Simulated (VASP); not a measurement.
Write the native input for VASP 6.6.1 that does the following.

```yaml
Task: single point
Functional: PBEsol
Potentials_or_basis: VASP PAW PBE potentials, release 64 (W_sv, C)
Cutoff: 520 eV
k_mesh: 18 × 18 × 16
Occupations: fermi-dirac, width 0.08 eV
Spin: no spin polarisation
Dipole_correction: no
Further_INCAR_settings: ALGO = Normal; EDIFF = 1e-06; NBANDS = 16
```

The structure of WC lies in POSCAR:

```
WC
1.0
    2.8742494384      0.0000000000      0.0000000000
   -1.4371247192      2.4891730305      0.0000000000
    0.0000000000      0.0000000000      2.8090945672
W C
1 1
Direct
    0.0000000000      0.0000000000      0.0000000000
    0.6666666667      0.3333333333      0.5000000000
```

The input as run:

INCAR

```
ALGO = Normal ; EDIFF = 1E-6
ENCUT = 520 ; GGA = PS
ISIF = 2 ; ISMEAR = -1
LASPH = T ; LCHARG = F
LREAL = F ; LWAVE = F
NBANDS = 16 ; NELM = 100
PREC = Accurate ; SIGMA = 0.08
```

KPOINTS

```
k-points
0
Gamma
  18 18 16
```

Potentials or basis: VASP PAW PBE potentials, release 64 (W_sv, C).

Launch:

```console
$ cat potpaw_PBE.64/W_sv/POTCAR potpaw_PBE.64/C/POTCAR > POTCAR
$ mpirun -np 1 vasp_std > vasp.out
```

Results of the run:

```yaml
Pressure: 11.4 GPa
Band_gap_on_the_k_mesh: zero (bands 9 and 10 overlap by 1.28 eV)
```

Caveat: the cell stands under pressure; the PAW data sets were made with another functional, which shifts forces and pressure a little; spin-orbit coupling is left out, which moves the levels of the heavy elements.

It took 70 s on 1 thread of AMD EPYC 7R13 Processor (Zen 3), on a shared host, peak memory 0.2 GiB.
